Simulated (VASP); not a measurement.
Here is a VASP 6.6.1 calculation.

File INCAR:

```
SYSTEM = Ag
PREC = Accurate ; ENCUT = 520
EDIFF = 1E-6 ; ISMEAR = 0
SIGMA = 0.15 ; LREAL = .FALSE.
LASPH = .TRUE. ; NELM = 80
ALGO = Fast ; ISIF = 2
LWAVE = .FALSE. ; LCHARG = .FALSE.
GGA = PS ; NBANDS = 18
```

File KPOINTS:

```
Automatic mesh
0
G
  24 24 14
  0 0 0
```

File POSCAR:

```
Ag
1.0
    2.7523801617      0.0000000000      0.0000000000
   -1.3761900808      2.3836311409      0.0000000000
    0.0000000000      0.0000000000      4.3154577346
Ag
2
Direct
    0.3333333333      0.6666666667      0.2500000000
    0.6666666667      0.3333333333      0.7500000000
```

Potentials or basis: VASP PAW PBE potentials, release 64 (Ag).

Launch:

```console
$ cat potpaw_PBE.64/Ag/POTCAR > POTCAR
$ mpirun -np 1 vasp_std > vasp.out
```

(1) What does it give for the band gap on the k mesh?

(2) Predict the pressure.

Answers

(1) zero (bands 11 and 12 overlap by 8.06 eV).

(2) 30.8 GPa.

Caveat: the cell differs from its parent crystal (strain -0.040 along x and y, -0.080 along z); the stress differs along the axes, from 27 to 38 GPa; the PAW data sets were made with another functional, which shifts forces and pressure a little.

Run time: the PBEsol single point behind this (2 atoms in its input) took 2.8 min of wall time on one MPI rank of Intel Xeon Platinum 8259CL (Skylake/Cascade Lake). The host was shared with other jobs, which can slow a run.
